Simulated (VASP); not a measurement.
# Si (a cell with a defect) in VASP: notebook

Si (a cell with a defect) is run at these levels: PBE; tasks: single point.

All numbers are computed with VASP 6.6.1; they aren't measurements. Logs are shortened: lines on timing, memory, paths and dates and some standing lists are left out, and cuts for length are marked.

## 1. The cell of the first run

The cell holds a defect, 17 atoms: a = 7.679 Å, b = 7.679 Å, c = 7.679 Å, α = 60.00°, β = 60.00°, γ = 60.00°.

## 2. Single point, PBE

The input, INCAR:

```
SYSTEM = Si
  ALGO = Normal
  EDIFF = 1E-6
  ENCUT = 400
  GGA = PE
  GGA_COMPAT = .FALSE.
  ISIF = 2
  ISMEAR = -1
  LASPH = .TRUE.
  LCHARG = .FALSE.
  LREAL = .FALSE.
  LWAVE = .FALSE.
  NBANDS = 48
  NELM = 120
  PREC = Accurate
  SIGMA = 0.05
```

The input, KPOINTS:

```
k-points
0
G
  2 2 2
  0 0 0
```

The input, POSCAR:

```
Si
1.0
    0.0000000000      5.4300000000      5.4300000000
    5.4300000000      0.0000000000      5.4300000000
    5.4300000000      5.4300000000      0.0000000000
Si
17
Direct
    0.0231767956      0.0070257827     -0.0439134438
    0.1661602210      0.1382965009      0.0660128913
    0.0168876611      0.0410865562      0.4206077348
    0.1226058932      0.1143370166      0.5919613260
   -0.0637569061      0.4981767956     -0.0054696133
    0.0807366483      0.6334990792      0.0975322284
    0.0299907919      0.4840239411      0.4760497238
    0.0972283610      0.6631952118      0.6021639042
    0.5240883978      0.0032412523     -0.0347513812
    0.6763627993      0.1310220994      0.0865653775
    0.4920534070     -0.0871731123      0.3546685083
    0.6269797422      0.1633333333      0.5765745856
    0.4752025783      0.4941528545     -0.0260865562
    0.5556998158      0.6565469613      0.0924585635
    0.4805801105      0.5097882136      0.4802854512
    0.6441712707      0.5970073665      0.5777624309
    0.4895119705      0.9061418048      0.6848710866
```

Potentials or basis: VASP PAW PBE potentials, release 64 (Si).

Launch:

```sh
> cat potpaw_PBE.64/Si/POTCAR > POTCAR
> mpirun -np 1 vasp_std > vasp.out
```

OUTCAR:

```text
SYSTEM = Si
   EDIFF = 1E-6
   ENCUT = 400
   GGA = PE
   ISIF = 2
   ISMEAR = -1
   LASPH = .TRUE.
   LREAL = .FALSE.
   NELM = 120
   PREC = Accurate

 ion  position               nearest neighbor table
   1  0.023  0.007  0.956-  10 2.18   4 2.30   6 2.39   2 2.41  17 3.02
   2  0.166  0.138  0.066-   3 2.23   9 2.25   5 2.37   1 2.41
   3  0.017  0.041  0.421-   4 2.23   2 2.23   8 2.40  12 2.45  11 3.10
   4  0.123  0.114  0.592-   3 2.23   1 2.30   7 2.33  11 2.65  17 2.71
   5  0.936  0.498  0.995-   2 2.37  14 2.40   6 2.41   8 2.50
   6  0.081  0.633  0.098-   1 2.39   5 2.41   7 2.43  13 2.47
   7  0.030  0.484  0.476-   4 2.33   8 2.37   6 2.43  16 2.44
   8  0.097  0.663  0.602-   7 2.37   3 2.40  15 2.41   5 2.50
   9  0.524  0.003  0.965-   2 2.25  14 2.26  12 2.45  10 2.52  11 2.62  17 2.76
  10  0.676  0.131  0.087-   1 2.18  11 2.25  13 2.35   9 2.52
  11  0.492  0.913  0.355-  10 2.25  16 2.28  17 2.50   9 2.62   4 2.65  15 2.78   3 3.10
  12  0.627  0.163  0.577-  15 2.18  17 2.30   9 2.45   3 2.45
  13  0.475  0.494  0.974-  14 2.29  10 2.35   6 2.47  16 2.50  17 2.83
  14  0.556  0.657  0.092-   9 2.26  13 2.29   5 2.40  15 2.46  17 2.89
  15  0.481  0.510  0.480-  12 2.18  16 2.21   8 2.41  14 2.46  11 2.78
  16  0.644  0.597  0.578-  15 2.21  11 2.28  17 2.42   7 2.44  13 2.50
  17  0.490  0.906  0.685-  12 2.30  16 2.42  11 2.50   4 2.71   9 2.76  13 2.83  14 2.89   1 3.02

  LATTYP: Found a face centered cubic cell.
 ALAT       =    10.8600000000

  Lattice vectors:

 A1 = (   0.0000000000,   5.4300000000,   5.4300000000)
 A2 = (   5.4300000000,   0.0000000000,   5.4300000000)
 A3 = (   5.4300000000,   5.4300000000,   0.0000000000)

Analysis of symmetry for initial positions (statically):
=====================================================================
 Subroutine PRICEL returns:
 Original cell was already a primitive cell.

 Routine SETGRP: Setting up the symmetry group for a
 face centered cubic supercell.

 Subroutine GETGRP returns: Found  1 space group operations
 (whereof  1 operations were pure point group operations)
 out of a pool of 48 trial point group operations.

The static configuration has the point symmetry C_1 .

Analysis of symmetry for dynamics (positions and initial velocities):
=====================================================================
 Subroutine PRICEL returns:
 Original cell was already a primitive cell.

 Routine SETGRP: Setting up the symmetry group for a
 face centered cubic supercell.

 Subroutine GETGRP returns: Found  1 space group operations
 (whereof  1 operations were pure point group operations)
 out of a pool of 48 trial point group operations.

The dynamic configuration has the point symmetry C_1 .

 Subroutine INISYM returns: Found  1 space group operations
 (whereof  1 operations are pure point group operations),
 and found     1 'primitive' translations

----------------------------------------------------------------------------------------

                                     Primitive cell

  volume of cell :     320.2060

  direct lattice vectors                    reciprocal lattice vectors
     0.000000000  5.430000000  5.430000000    -0.092081031  0.092081031  0.092081031
     5.430000000  0.000000000  5.430000000     0.092081031 -0.092081031  0.092081031
     5.430000000  5.430000000  0.000000000     0.092081031  0.092081031 -0.092081031

  length of vectors
     7.679179644  7.679179644  7.679179644     0.159489025  0.159489025  0.159489025

  position of ions in fractional coordinates (direct lattice)
     0.023176796  0.007025783  0.956086556
     0.166160221  0.138296501  0.066012891
     0.016887661  0.041086556  0.420607735
     0.122605893  0.114337017  0.591961326
     0.936243094  0.498176796  0.994530387
     0.080736648  0.633499079  0.097532228
[... 9 lines left out ...]
     0.644171271  0.597007367  0.577762431
     0.489511970  0.906141805  0.684871087

  ion indices of the primitive-cell ions
   primitive index   ion index
                 1           1
                 2           2
                 3           3
                 4           4
                 5           5
                 6           6
[... 9 lines left out ...]
                16          16
                17          17

----------------------------------------------------------------------------------------

 KPOINTS: k-points

Automatic generation of k-mesh.
 Grid dimensions read from file:
 generate k-points for:    2    2    2

 Generating k-lattice:

  Cartesian coordinates                     Fractional coordinates (reciprocal lattice)
    -0.046040516  0.046040516  0.046040516     0.500000000  0.000000000  0.000000000
     0.046040516 -0.046040516  0.046040516     0.000000000  0.500000000  0.000000000
     0.046040516  0.046040516 -0.046040516     0.000000000  0.000000000  0.500000000

  Length of vectors
     0.079744512  0.079744512  0.079744512

  Shift w.r.t. Gamma in fractional coordinates (k-lattice)
     0.000000000  0.000000000  0.000000000

 Subroutine IBZKPT returns following result:
 ===========================================

 Found      8 irreducible k-points:

 Following reciprocal coordinates:
            Coordinates               Weight
  0.000000  0.000000  0.000000      1.000000
  0.500000  0.000000  0.000000      1.000000
  0.000000  0.500000  0.000000      1.000000
  0.000000  0.000000  0.500000      1.000000
  0.500000  0.500000  0.500000      1.000000
  0.500000  0.500000  0.000000      1.000000
  0.000000  0.500000  0.500000      1.000000
  0.500000  0.000000  0.500000      1.000000
   k-points           NKPTS =      8   k-points in BZ     NKDIM =      8   number of bands    NBANDS=     48
   number of dos      NEDOS =    301   number of ions     NIONS =     17
   total plane-waves  NPLWV = 125000
   dimension x,y,z NGX =    50 NGY =   50 NGZ =   50
   dimension x,y,z NGXF=   100 NGYF=  100 NGZF=  100
   ions per type =              17
   NGX,Y,Z   is equivalent  to a cutoff of  10.82, 10.82, 10.82 a.u.
   NGXF,Y,Z  is equivalent  to a cutoff of  21.65, 21.65, 21.65 a.u.
 SYSTEM =  Si
   PREC   = accura    normal or accurate (medium, high low for compatibility)
   ISTART =      0    job   : 0-new  1-cont  2-samecut
   ICHARG =      2    charge: 1-file 2-atom 10-const
   ISPIN  =      1    spin polarized calculation?
   LNONCOLLINEAR =      F non collinear calculations
   LSORBIT =      F    spin-orbit coupling
   LASPH  =      T    aspherical Exc in radial PAW
   ENCUT  =  400.0 eV  29.40 Ry    5.42 a.u.  12.52 12.52 12.52*2*pi/ulx,y,z
   NELM   =    120;   NELMIN=  2; NELMDL= -5     # of ELM steps
   EDIFF  = 0.1E-05   stopping-criterion for ELM
   LREAL  =      F    real-space projection
   EDIFFG = 0.1E-04   stopping-criterion for IOM
   NSW    =      0    number of steps for IOM
   IBRION =     -1    ionic relax: 0-MD 1-quasi-New 2-CG
   NFREE  =      0    steps in history (QN), initial steepest desc. (CG)
   ISIF   =      2    stress and relaxation
   ISYM   =      2    0-nonsym 1-usesym 2-fastsym
   POTIM  = 0.5000    time-step for ionic-motion
   TEBEG  =    0.0;   TEEND  =   0.0 temperature during run
   PSTRESS=    0.0 pullay stress
   NELECT =      68.0000    total number of electrons
   NUPDOWN=      -1.0000    fix difference up-down
   EMIN   =  10.00;   EMAX   =-10.00  energy-range for DOS
   EFERMI =   0.00;   METHOD = LEGACY
   ISMEAR =    -1;   SIGMA  =   0.05  broadening in eV -4-tet -1-fermi 0-gaus
   EFERMI_NEDOS =   21; number of points for ismear=-14 and -15
   IALGO  =     38    algorithm
   IMIX   =      4    mixing-type and parameters
     AMIX     =   0.40;   BMIX     =  1.00
     AMIX_MAG =   1.60;   BMIX_MAG =  1.00
  volume/ion in A,a.u.               =      18.84       127.11
  Fermi-wavevector in a.u.,A,eV,Ry     =   0.976715  1.845724 12.979587  0.953973
  Thomas-Fermi vector in A             =   2.107356
   LORBIT       =      0    0 simple, 1 ext, 2 COOP (PROOUT), +10 PAW based schemes
   GGA     = PE    functional components
   LHFCALC =     F    Hartree Fock is set to
   AEXX    =    0.0000 exact exchange contribution
   IVDW    =     0    specifies the selected vdW correction
   LEPSILON=     F    determine dielectric tensor
   LRPA    =     F    only Hartree local field effects (RPA)
 non-spin polarized calculation
  energy-cutoff  :      400.00
  volume of cell :      320.21
 maximum number of plane-waves:      5817
   NGX = 25   NGY = 25   NGZ = 25

 number of electron      67.9999998 magnetization

 Free energy of the ion-electron system (eV)
  ---------------------------------------------------
  ext. energy  EPLUGINS =         0.00000000
  ---------------------------------------------------
  free energy    TOTEN  =       -85.80664554 eV

  energy without entropy =      -85.78430209  energy(sigma->0) =      -85.79547382

 E-fermi :   6.6184     XC(G=0):  -9.7292

 val. band max:        6.5784556661   @ k =   0.0000   0.0000   0.0000
 cond. band min:       6.7044205074   @ k =   0.0000   0.0000   0.0000
 fundamental gap:      0.1259648413
 Fermi energy:         6.6183957300

 k-point     1 :       0.0000    0.0000    0.0000
  band No.  band energies     occupation
      1      -6.1558      2.00000
      2      -3.9796      2.00000
      3      -3.6409      2.00000
      4      -3.4417      2.00000
      5      -3.2366      2.00000
      6      -2.6937      2.00000
[... 38 lines left out ...]
     45       8.7099      0.00000
     46       8.9179      0.00000

 k-point     2 :       0.5000    0.0000    0.0000
  band No.  band energies     occupation
      1      -5.6867      2.00000
      2      -4.9533      2.00000
      3      -3.6484      2.00000
      4      -3.5463      2.00000
      5      -3.1258      2.00000
      6      -3.0078      2.00000
[... 38 lines left out ...]
     45       9.8067      0.00000
     46       9.9137      0.00000

 k-point     3 :       0.0000    0.5000    0.0000
  band No.  band energies     occupation
      1      -5.6530      2.00000
      2      -4.9717      2.00000
      3      -3.6774      2.00000
      4      -3.3527      2.00000
      5      -3.2698      2.00000
      6      -3.1769      2.00000
[... 38 lines left out ...]
     45       9.9074      0.00000
     46       9.9192      0.00000

 k-point     4 :       0.0000    0.0000    0.5000
  band No.  band energies     occupation
      1      -5.4614      2.00000
      2      -5.2865      2.00000
      3      -3.6749      2.00000
      4      -3.4040      2.00000
      5      -3.2626      2.00000
      6      -2.9727      2.00000
[... 38 lines left out ...]
     45       9.7057      0.00000
     46       9.8222      0.00000

 k-point     5 :       0.5000    0.5000    0.5000
  band No.  band energies     occupation
      1      -5.5166      2.00000
      2      -5.1927      2.00000
      3      -3.7166      2.00000
      4      -3.4677      2.00000
      5      -3.1562      2.00000
      6      -3.0535      2.00000
[... 38 lines left out ...]
     45       9.5464      0.00000
     46       9.6614      0.00000

 k-point     6 :       0.5000    0.5000    0.0000
  band No.  band energies     occupation
      1      -5.5327      2.00000
      2      -4.5589      2.00000
      3      -4.2420      2.00000
      4      -3.9618      2.00000
      5      -3.7496      2.00000
      6      -3.5158      2.00000
[... 38 lines left out ...]
     45      10.3342      0.00000
     46      10.4717      0.00000

 k-point     7 :       0.0000    0.5000    0.5000
  band No.  band energies     occupation
      1      -5.3015      2.00000
      2      -5.0000      2.00000
      3      -4.2836      2.00000
      4      -4.0198      2.00000
      5      -3.5154      2.00000
      6      -3.4208      2.00000
[... 38 lines left out ...]
     45      10.1058      0.00000
     46      10.4041      0.00000

 k-point     8 :       0.5000    0.0000    0.5000
  band No.  band energies     occupation
      1      -5.2713      2.00000
      2      -5.0590      2.00000
      3      -4.1749      2.00000
      4      -4.0840      2.00000
      5      -3.6739      2.00000
      6      -3.2228      2.00000
[... 38 lines left out ...]
     45      10.1241      0.00000
     46      10.3338      0.00000
 [bands above 46 left out]

------------------------ aborting loop because EDIFF is reached ----------------------------------------

  FORCE on cell =-STRESS in cart. coord.  units (eV):
  Direction    XX          YY          ZZ          XY          YZ          ZX
  --------------------------------------------------------------------------------------
  -------------------------------------------------------------------------------------
  Total        8.2695718      7.4196856     11.0758484      0.0896988     -1.3850049      3.5002162
  in kB       41.3774879     37.1250119     55.4189256      0.4488155     -6.9299866     17.5136218
  external PRESSURE =      44.6404751 kB  Pullay stress =       0.0000000 kB

 VOLUME and BASIS-vectors are now :
 -----------------------------------------------------------------------------
  energy-cutoff  :      400.00
  volume of cell :      320.21
      direct lattice vectors                 reciprocal lattice vectors
     0.000000000  5.430000000  5.430000000    -0.092081031  0.092081031  0.092081031
     5.430000000  0.000000000  5.430000000     0.092081031 -0.092081031  0.092081031
     5.430000000  5.430000000  0.000000000     0.092081031  0.092081031 -0.092081031

 POSITION                                       TOTAL-FORCE (eV/Angst)
 -----------------------------------------------------------------------------------
      5.22970      5.31740      0.16400        -1.128719      1.754630      0.326865
      1.10940      1.26070      1.65320        -0.097504     -1.779418     -0.512011
      2.50700      2.37560      0.31480         0.305226      0.114311     -2.453618
      3.83520      3.88010      1.28660         0.005583      1.016024      1.377854
      8.10540     10.48410      7.78890        -0.043750     -0.227897      1.520503
      3.96950      0.96800      3.87830        -0.330318      0.876196      0.303889
[... 9 lines left out ...]
      6.37900      6.63510      6.73960         0.287516      2.958382      0.250197
      8.63920      6.37690      7.57840         0.444870     -0.707990     -0.488137
 -----------------------------------------------------------------------------------
    total drift:                               -0.000039      0.000041     -0.000082

  FREE ENERGIE OF THE ION-ELECTRON SYSTEM (eV)
  ---------------------------------------------------
  free  energy   TOTEN  =       -85.8066455407 eV

  energy  without entropy=      -85.7843020930  energy(sigma->0) =      -85.79547382
```

Wall time 2.1 min (1 thread of Intel Xeon 8481C, shared host); peak memory 0.34 GiB.

Results:

```yaml
Free_energy: -85.8066 eV
Pressure: 4.5 GPa
Largest_force: 2.983 eV/Å
Band_gap_on_the_k_mesh: zero (bands 34 and 35 overlap by 0.37 eV)
```

Forces in eV/Å, atoms in the order of the input:
```
Si  -1.129  1.755  0.327
Si  -0.098 -1.779 -0.512
Si   0.305  0.114 -2.454
Si   0.006  1.016  1.378
Si  -0.044 -0.228  1.521
Si  -0.330  0.876  0.304
Si   0.131 -1.242  0.271
Si  -0.158  0.468 -0.419
Si  -0.010  0.214  2.068
Si   1.226 -1.715 -0.734
Si   1.108 -1.069 -0.153
Si  -1.429  1.407 -0.314
Si  -0.222 -0.989 -0.382
Si  -0.387  1.558 -0.346
Si   0.298 -2.636 -0.316
Si   0.288  2.958  0.250
Si   0.445 -0.708 -0.488
```

Levels at points of the mesh, in eV from the Fermi level:
| k point | band 32 | band 33 | band 34 | band 35 | band 36 | band 37 |
| --- | --- | --- | --- | --- | --- | --- |
| (0.00, 0.00, 0.00) | -0.68 | -0.59 | -0.48 | -0.04 | 0.09 | 0.22 |
| (0.50, 0.00, 0.00) | -0.92 | -0.78 | -0.43 | 0.25 | 0.68 | 0.83 |
| (0.00, 0.50, 0.00) | -0.90 | -0.66 | -0.47 | 0.68 | 0.76 | 1.09 |
| (0.00, 0.00, 0.50) | -1.00 | -0.87 | -0.32 | 0.14 | 0.59 | 0.68 |
| (0.50, 0.50, 0.50) | -0.95 | -0.56 | -0.32 | 0.12 | 0.59 | 0.84 |
| (0.50, 0.50, 0.00) | -1.25 | -1.01 | 0.33 | 0.52 | 1.14 | 1.37 |
| (0.00, 0.50, 0.50) | -1.13 | -0.44 | -0.25 | 0.54 | 1.15 | 1.35 |
| (0.50, 0.00, 0.50) | -1.11 | -0.53 | -0.29 | 0.44 | 1.31 | 1.42 |

Caveat: the k points lie up to 0.50 Å⁻¹ apart; the atoms stand as in a frame of molecular dynamics.

(Part 1 of 2 ends here.)

The gap in the log of VASP goes by the Fermi energy; the results here count the filled bands.